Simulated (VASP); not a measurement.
# Hf2ZrGe3 in VASP: notebook

Runs on Hf2ZrGe3. Level: PBE. Tasks: single point.

Everything below comes from runs of VASP 6.6.1. Logs are shortened: lines on timing, memory, paths and dates and some standing lists are left out, and cuts for length are marked.

## Step 1: The cell of the first run

The typed cell holds 6 atoms: a = 5.570 Å, b = 5.570 Å, c = 4.502 Å, α = 90.00°, β = 90.00°, γ = 120.00°.

The cell was built from a structure type or drawn by symmetry, and may not be a known phase.

## Step 2: Single point, PBE

INCAR

```
  PREC = Accurate
  ENCUT = 500
  EDIFF = 1E-6
  ISMEAR = 0
  SIGMA = 0.2
  LREAL = F
  LASPH = T
  NELM = 120
  ALGO = Normal
  ISIF = 2
  LWAVE = F
  LCHARG = T
  GGA = PE
  LELF = T
  LVHAR = T
  NBANDS = 46
  GGA_COMPAT = F
```

KPOINTS

```
Automatic mesh
0
Gamma
  4 4 4
```

POSCAR

```
Hf2ZrGe3
1.0
    5.5701788222      0.0000000029      0.0000000000
   -2.7850894136      4.8239163622      0.0000000000
    0.0000000000      0.0000000000      4.5015172867
Zr Hf Ge
1 2 3
Direct
    0.0000000000      0.0000000000      0.5000000000
    0.6666666667      0.3333333333      0.5010965194
    0.3333333333      0.6666666667      0.4989034806
    0.5000000000      0.0000000000      0.0000000000
    0.0000000000      0.5000000000      0.0000000000
    0.5000000000      0.5000000000      0.0000000000
```

Potentials or basis: VASP PAW PBE potentials, release 64 (Zr_sv, Hf_pv, Ge_d).

Launch:

```sh
> cat potpaw_PBE.64/Zr_sv/POTCAR potpaw_PBE.64/Hf_pv/POTCAR potpaw_PBE.64/Ge_d/POTCAR > POTCAR
> mpirun -np 1 vasp_std > vasp.out
```

OUTCAR:

```text
PREC = Accurate
   ENCUT = 500
   EDIFF = 1E-6
   ISMEAR = 0
   LREAL = F
   LASPH = T
   NELM = 120
   ISIF = 2
   GGA = PE

 ion  position               nearest neighbor table
   1  0.000  0.000  0.500-   2 3.22   3 3.22   3 3.22   2 3.22   2 3.22   3 3.22
   2  0.667  0.333  0.501-   4 2.76   5 2.76   6 2.76   4 2.77   5 2.77   6 2.77   1 3.22   1 3.22
                             1 3.22   3 3.22   3 3.22   3 3.22
   3  0.333  0.667  0.499-   4 2.76   5 2.76   6 2.76   4 2.77   5 2.77   6 2.77   1 3.22   1 3.22
                             1 3.22   2 3.22   2 3.22   2 3.22
   4  0.500  0.000  0.000-   2 2.76   3 2.76   2 2.77   3 2.77   6 2.79   6 2.79   5 2.79   5 2.79

   5  0.000  0.500  0.000-   2 2.76   3 2.76   2 2.77   3 2.77   6 2.79   6 2.79   4 2.79   4 2.79

   6  0.500  0.500  0.000-   2 2.76   3 2.76   2 2.77   3 2.77   4 2.79   4 2.79   5 2.79   5 2.79

  LATTYP: Found a hexagonal cell.
 ALAT       =     5.5701788222
 C/A-ratio  =     0.8081459196

  Lattice vectors:

 A1 = (   5.5701788222,   0.0000000029,   0.0000000000)
 A2 = (  -2.7850894136,   4.8239163622,   0.0000000000)
 A3 = (   0.0000000000,   0.0000000000,   4.5015172867)

Analysis of symmetry for initial positions (statically):
=====================================================================
 Subroutine PRICEL returns:
 Original cell was already a primitive cell.

 Routine SETGRP: Setting up the symmetry group for a
 hexagonal supercell.

 Subroutine GETGRP returns: Found 12 space group operations
 (whereof 12 operations were pure point group operations)
 out of a pool of 24 trial point group operations.

The static configuration has the point symmetry D_3d.

Analysis of symmetry for dynamics (positions and initial velocities):
=====================================================================
 Subroutine PRICEL returns:
 Original cell was already a primitive cell.

 Routine SETGRP: Setting up the symmetry group for a
 hexagonal supercell.

 Subroutine GETGRP returns: Found 12 space group operations
 (whereof 12 operations were pure point group operations)
 out of a pool of 24 trial point group operations.

The dynamic configuration has the point symmetry D_3d.

 Subroutine INISYM returns: Found 12 space group operations
 (whereof 12 operations are pure point group operations),
 and found     1 'primitive' translations

[... 92 lines left out ...]
   EDIFFG = 0.1E-04   stopping-criterion for IOM
   NSW    =      0    number of steps for IOM
   IBRION =     -1    ionic relax: 0-MD 1-quasi-New 2-CG
   NFREE  =      0    steps in history (QN), initial steepest desc. (CG)
   ISIF   =      2    stress and relaxation
   ISYM   =      2    0-nonsym 1-usesym 2-fastsym
   POTIM  = 0.5000    time-step for ionic-motion
   TEBEG  =    0.0;   TEEND  =   0.0 temperature during run
   PSTRESS=    0.0 pullay stress
   NELECT =      74.0000    total number of electrons
   NUPDOWN=      -1.0000    fix difference up-down
   EMIN   =  10.00;   EMAX   =-10.00  energy-range for DOS
   EFERMI =   0.00;   METHOD = LEGACY
   ISMEAR =     0;   SIGMA  =   0.20  broadening in eV -4-tet -1-fermi 0-gaus
   EFERMI_NEDOS =   21; number of points for ismear=-14 and -15
   IALGO  =     38    algorithm
   IMIX   =      4    mixing-type and parameters
     AMIX     =   0.40;   BMIX     =  1.00
     AMIX_MAG =   1.60;   BMIX_MAG =  1.00
  volume/ion in A,a.u.               =      20.16       136.04
  Fermi-wavevector in a.u.,A,eV,Ry     =   1.389770  2.626284 26.279101  1.931459
  Thomas-Fermi vector in A             =   2.513769
   LORBIT       =      0    0 simple, 1 ext, 2 COOP (PROOUT), +10 PAW based schemes
   GGA     = PE    functional components
   LHFCALC =     F    Hartree Fock is set to
   AEXX    =    0.0000 exact exchange contribution
   IVDW    =     0    specifies the selected vdW correction
   LEPSILON=     F    determine dielectric tensor
   LRPA    =     F    only Hartree local field effects (RPA)
 non-spin polarized calculation
 Gauss-broadening in eV      SIGMA  =   0.20
  energy-cutoff  :      500.00
  volume of cell :      120.96
 maximum number of plane-waves:      3084
 NGX is ok and might be reduce to    42
   NGX = 21   NGY = 21   NGZ = 17

 number of electron      74.0000027 magnetization

 Free energy of the ion-electron system (eV)
  ---------------------------------------------------
  ext. energy  EPLUGINS =         0.00000000
  ---------------------------------------------------
  free energy    TOTEN  =       -43.39532127 eV

  energy without entropy =      -43.35962909  energy(sigma->0) =      -43.37747518

 E-fermi :   6.8312     XC(G=0): -11.2956

 val. band max:        6.7183864103   @ k =   0.0000   0.0000   0.0000
 cond. band min:       6.9742882773   @ k =   0.0000   0.0000   0.2500
 fundamental gap:      0.2559018671
 Fermi energy:         6.8312199181

 k-point     1 :       0.0000    0.0000    0.0000
  band No.  band energies     occupation
      1     -42.6650      2.00000
      2     -23.8650      2.00000
      3     -23.8115      2.00000
      4     -23.7706      2.00000
      5     -23.7706      2.00000
      6     -23.5195      2.00000
[... 626 lines left out ...]
     45      10.1565      0.00000
     46      10.4865      0.00000

------------------------ aborting loop because EDIFF is reached ----------------------------------------

  FORCE on cell =-STRESS in cart. coord.  units (eV):
  Direction    XX          YY          ZZ          XY          YZ          ZX
  --------------------------------------------------------------------------------------
  -------------------------------------------------------------------------------------
  Total        0.1405799      0.1405799      0.1332874      0.0000000      0.0000000      0.0000000
  in kB        1.8621133      1.8621133      1.7655172      0.0000000      0.0000000      0.0000000
  external PRESSURE =       1.8299146 kB  Pullay stress =       0.0000000 kB

 VOLUME and BASIS-vectors are now :
 -----------------------------------------------------------------------------
  energy-cutoff  :      500.00
  volume of cell :      120.96
      direct lattice vectors                 reciprocal lattice vectors
     5.570178822  0.000000003  0.000000000     0.179527450  0.103650222  0.000000000
    -2.785089414  4.823916362  0.000000000    -0.000000000  0.207300443  0.000000000
     0.000000000  0.000000000  4.501517287     0.000000000  0.000000000  0.222147320

 POSITION                                       TOTAL-FORCE (eV/Angst)
 -----------------------------------------------------------------------------------
      0.00000      0.00000      2.25076        -0.000000      0.000000      0.000000
      2.78509      1.60797      2.25569         0.000000     -0.000000     -0.070511
     -0.00000      3.21594      2.24582        -0.000000      0.000000      0.070511
      2.78509      0.00000      0.00000        -0.000000      0.000000      0.000000
     -1.39254      2.41196      0.00000        -0.000000      0.000000      0.000000
      1.39254      2.41196      0.00000        -0.000000      0.000000      0.000000
 -----------------------------------------------------------------------------------
    total drift:                               -0.000000      0.000000     -0.000000

  FREE ENERGIE OF THE ION-ELECTRON SYSTEM (eV)
  ---------------------------------------------------
  free  energy   TOTEN  =       -43.3953212715 eV

  energy  without entropy=      -43.3596290882  energy(sigma->0) =      -43.37747518
```

OSZICAR:

```text
N       E                     dE             d eps       ncg     rms          rms(c)
DAV:   1     0.854786967476E+03    0.85479E+03   -0.34674E+04  1536   0.349E+03
DAV:   2     0.107047680787E+03   -0.74774E+03   -0.72367E+03  1212   0.961E+02
DAV:   3    -0.319514309970E+02   -0.13900E+03   -0.13491E+03  1380   0.224E+02
DAV:   4    -0.451562663458E+02   -0.13205E+02   -0.12990E+02  1744   0.672E+01
DAV:   5    -0.458491852470E+02   -0.69292E+00   -0.69112E+00  1712   0.132E+01    0.684E+01
DAV:   6    -0.437810153011E+02    0.20682E+01   -0.10079E+01  1986   0.111E+01    0.402E+01
DAV:   7    -0.439346619560E+02   -0.15365E+00   -0.77377E+00  1490   0.103E+01    0.139E+01
DAV:   8    -0.433919535940E+02    0.54271E+00   -0.22461E+00  1398   0.452E+00    0.250E+00
DAV:   9    -0.433973381546E+02   -0.53846E-02   -0.15110E-01  1604   0.185E+00    0.863E-01
DAV:  10    -0.433954550254E+02    0.18831E-02   -0.12676E-02  1408   0.571E-01    0.313E-01
DAV:  11    -0.433953383155E+02    0.11671E-03   -0.14379E-03  1544   0.192E-01    0.766E-02
DAV:  12    -0.433953194001E+02    0.18915E-04   -0.15045E-04  1638   0.662E-02    0.254E-02
DAV:  13    -0.433953206432E+02   -0.12430E-05   -0.15028E-05  1776   0.222E-02    0.718E-03
DAV:  14    -0.433953212715E+02   -0.62836E-06   -0.11586E-06   958   0.713E-03
   1 F= -.43395321E+02 E0= -.43377475E+02  d E =-.356922E-01
```

It took 88 s on 1 thread of Intel Xeon Platinum 8488C (Sapphire Rapids), shared host; peak memory 0.27 GiB.

Results:

- Free energy: -43.3953 eV
- Pressure: 0.2 GPa
- Largest force: 0.071 eV/Å
- Band gap on the k mesh: zero (bands 37 and 38 overlap by 0.60 eV)

Forces on the atoms (eV/Å):
```
Zr   0.000  0.000  0.000
Hf   0.000  0.000 -0.071
Hf   0.000  0.000  0.071
Ge   0.000  0.000  0.000
Ge   0.000  0.000  0.000
Ge   0.000  0.000  0.000
```

Levels at points of the mesh, in eV from the Fermi level:
```csv
k point,band 33,band 34,band 35,band 36,band 37,band 38,band 39,band 40,band 41,band 42
"(0.00, 0.00, 0.00)",-2.39,-2.35,-2.35,-0.60,-0.11,-0.11,0.79,0.79,1.59,1.59
"(0.50, 0.00, 0.00)",-2.43,-1.80,-1.42,-1.32,-0.67,0.29,0.84,1.68,2.04,2.23
"(0.00, 0.00, 0.50)",-2.03,-2.03,-0.85,-0.17,-0.17,0.55,1.06,1.06,1.95,2.06
"(0.50, 0.00, 0.50)",-1.67,-0.97,-0.73,-0.45,-0.37,0.20,0.36,0.40,0.42,1.20
```

Caveat: spin-orbit coupling is left out, which moves the levels of the heavy elements.

## Step 3: Single point, PBE

This run uses another cell than the first one, of 31.71 Å³/atom.

INCAR

```
SYSTEM = Hf2ZrGe3
PREC = Accurate ; ENCUT = 500
EDIFF = 1E-6 ; ISMEAR = 0
SIGMA = 0.2 ; LREAL = .False.
LASPH = .True. ; NELM = 120
ALGO = Normal ; ISIF = 2
LWAVE = .False. ; LCHARG = .False.
GGA = PE ; NBANDS = 46
GGA_COMPAT = .False.
```

KPOINTS

```
Automatic mesh
0
Gamma
  3 3 4
  0 0 0
```

POSCAR

```
Hf2ZrGe3
1.0
    9.0068653457      0.0000000000      0.0000000000
   -4.5034326729      7.8001741979      0.0000000000
    0.0000000000      0.0000000000      2.7077062367
Zr Hf Ge
1 2 3
Direct
    0.0000000000      0.0000000000      0.0000000000
    0.3333333333      0.6666666667      0.5000000000
    0.6666666667      0.3333333333      0.5000000000
    0.5000000000      0.0000000000      0.5000000000
    0.0000000000      0.5000000000      0.5000000000
    0.5000000000      0.5000000000      0.5000000000
```

Potentials or basis: VASP PAW PBE potentials, release 64 (Zr_sv, Hf_pv, Ge_d).

Launch:

```sh
> cat potpaw_PBE.64/Zr_sv/POTCAR potpaw_PBE.64/Hf_pv/POTCAR potpaw_PBE.64/Ge_d/POTCAR > POTCAR
> mpirun -np 1 vasp_std > vasp.out
```

Run time: 4.7 min. Hardware: 1 thread of Intel Xeon Platinum 8488C (Sapphire Rapids), shared host; peak memory 0.33 GiB.

It converged, with:

```yaml
Free_energy: -34.6227 eV
Pressure: 0.5 GPa
Band_gap_on_the_k_mesh: zero (bands 37 and 38 overlap by 0.78 eV)
```

Stress tensor (GPa, compression positive):
```
0.62 0.00 0.00
0.00 0.62 0.00
0.00 0.00 0.30
```

Levels at points of the mesh, in eV from the Fermi level:
```tsv
k point	band 36	band 37	band 38	band 39	band 40	band 41
(0.00, 0.00, 0.00)	-1.93	-0.95	-0.64	-0.31	-0.31	0.87
(0.00, 0.00, 0.50)	-1.39	-0.20	-0.20	0.90	0.90	1.49
```

Caveat: the k points lie up to 0.58 Å⁻¹ apart, too coarse for converged energies and pressures of a metal; spin-orbit coupling is left out, which moves the levels of the heavy elements.

## Step 4: Single point, PBE

This run uses another cell than the first one, of 32.40 Å³/atom.

INCAR

```
SYSTEM = Hf2ZrGe3
ALGO = Normal ; EDIFF = 1E-6
ENCUT = 500 ; GGA = PE
GGA_COMPAT = .FALSE. ; ISIF = 2
ISMEAR = 0 ; LASPH = .TRUE.
LCHARG = .FALSE. ; LREAL = .FALSE.
LWAVE = .FALSE. ; NBANDS = 46
NELM = 120 ; PREC = Accurate
SIGMA = 0.2
```

KPOINTS

```
k-points
0
G
  5 5 2
  0 0 0
```

POSCAR

```
Hf2ZrGe3
1.0
    5.2319523178     -0.0000000037      0.0000000000
   -2.6159761557      4.5310036204      0.0000000000
    0.0000000000      0.0000000000      8.1992117315
Zr Hf Ge
1 2 3
Direct
    0.0000000000      0.0000000000      0.1061373990
    0.0000000000      0.0000000000      0.4388943805
    0.0000000000      0.0000000000      0.7728656010
    0.5000000000      0.0000000000      0.6063242365
    0.0000000000      0.5000000000      0.6063242365
    0.5000000000      0.5000000000      0.6063242365
```

Launch:

```sh
> cat potpaw_PBE.64/Zr_sv/POTCAR potpaw_PBE.64/Hf_pv/POTCAR potpaw_PBE.64/Ge_d/POTCAR > POTCAR
> mpirun -np 1 vasp_std > vasp.out
```

Wall time 2.1 min (1 thread of Intel Xeon Platinum 8488C (Sapphire Rapids), shared host); peak memory 0.33 GiB.

Results (log left out):

| Property | Result |
| --- | --- |
| Free energy | -35.0047 eV |
| Pressure | -0.2 GPa |
| Largest force | 0.083 eV/Å |
| Band gap on the k mesh | zero (bands 37 and 38 overlap by 0.45 eV) |

Forces on the atoms (eV/Å):
```
Zr   0.000  0.000 -0.004
Hf   0.000  0.000  0.083
Hf   0.000  0.000 -0.069
Ge   0.000  0.000 -0.003
Ge   0.000  0.000 -0.003
Ge   0.000  0.000 -0.003
```

Stress tensor (GPa, compression positive):
```
-0.09  0.00  0.00
 0.00 -0.09  0.00
 0.00  0.00 -0.53
```

Levels at points of the mesh, in eV from the Fermi level:
| k point | band 33 | band 34 | band 35 | band 36 | band 37 | band 38 | band 39 | band 40 | band 41 | band 42 |
| --- | --- | --- | --- | --- | --- | --- | --- | --- | --- | --- |
| (0.00, 0.00, 0.00) | -2.71 | -1.21 | -0.28 | -0.28 | -0.05 | -0.05 | 0.72 | 0.72 | 1.87 | 1.87 |
| (0.00, 0.00, 0.50) | -1.26 | -1.07 | -0.43 | -0.43 | -0.07 | -0.07 | 0.00 | 0.43 | 1.03 | 1.03 |

Caveat: the k points lie up to 0.38 Å⁻¹ apart; spin-orbit coupling is left out, which moves the levels of the heavy elements.

## Step 5: Summary

| cell | k mesh | gap on the mesh (eV) | pressure (GPa) | largest force (eV/Å) |
| --- | --- | --- | --- | --- |
| a = 5.570, b = 5.570, c = 4.502 Å, angles 90.0, 90.0, 120.0°, 6 atoms, atomic positions A | 4 × 4 × 4 | none | 0.2 | 0.07 |
| a = 9.007, b = 9.007, c = 2.708 Å, angles 90.0, 90.0, 120.0°, 6 atoms, atomic positions B | 3 × 3 × 4 | none | 0.5 | - |
| a = 5.232, b = 5.232, c = 8.199 Å, angles 90.0, 90.0, 120.0°, 6 atoms, atomic positions C | 5 × 5 × 2 | none | -0.2 | 0.08 |

Alike in all rows: task single point; level PBE; potentials or basis VASP PAW PBE potentials, release 64 (Zr_sv, Hf_pv, Ge_d); no spin polarisation; cutoff (eV) 500; smearing gaussian 0.2 eV.

Caveats: some runs use coarse meshes; spin-orbit coupling is left out, which moves the levels of the heavy elements.

Absolute energies hang on the potentials; compare differences alone.
